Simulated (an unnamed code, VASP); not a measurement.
Si in VASP and in the unnamed code

```xyz
6
Lattice="-3.4459 3.4459 2.1722 3.4459 -3.4459 2.1722 3.4459 3.4459 -2.1722" Properties=species:S:1:pos:R:3 pbc="T T T"
Si    0.0000    0.0000    0.0000
Si    0.0000    3.4459    1.0861
Si    3.4459    1.7230    0.5430
Si    1.7230    3.4459   -0.5430
Si    1.7230    0.0000    1.6291
Si    0.0000    1.7230    2.7152
```

Alike in both runs: functional PBE; k mesh 10 × 10 × 10; occupations gaussian, width 0.1 eV; no spin polarisation.

The unnamed code relaxed the structure, and its values are those at the end. VASP's run is a single point on that final structure, the one shown.

|  | VASP | unnamed code |
| --- | --- | --- |
| version | VASP 6.6.1 | unnamed code |
| potentials or method | VASP PAW PBE potentials, release 64 (Si) | scalar-relativistic, plane waves, PAW |
| plane-wave cutoff (eV) | 520 | 420 |
| valence electrons in the cell | 24 | 24 |

```tsv
	VASP	unnamed code	unnamed code less VASP
gap on the k mesh at the Fermi level (eV)	none	none	-
pressure (GPa)	0.0	0.0	+0.06
```

A gap of «none» marks a metal or a gap that the smearing closes. With one functional, cell and mesh, what is left measures potentials, basis and numerics.

Run times:

- unnamed code: 45 s of wall time on 1 thread of an Arm Neoverse V2, started by `dft run input.yaml --threads 1 --pin off --max-ram 2560MiB --backend cpu --events-out ev --progress --plain --runs-dir out`.

Each run was timed once on a shared host, so it is rough. The unnamed code's time covers its whole relaxation, of 4 steps. The unnamed code was a development build.
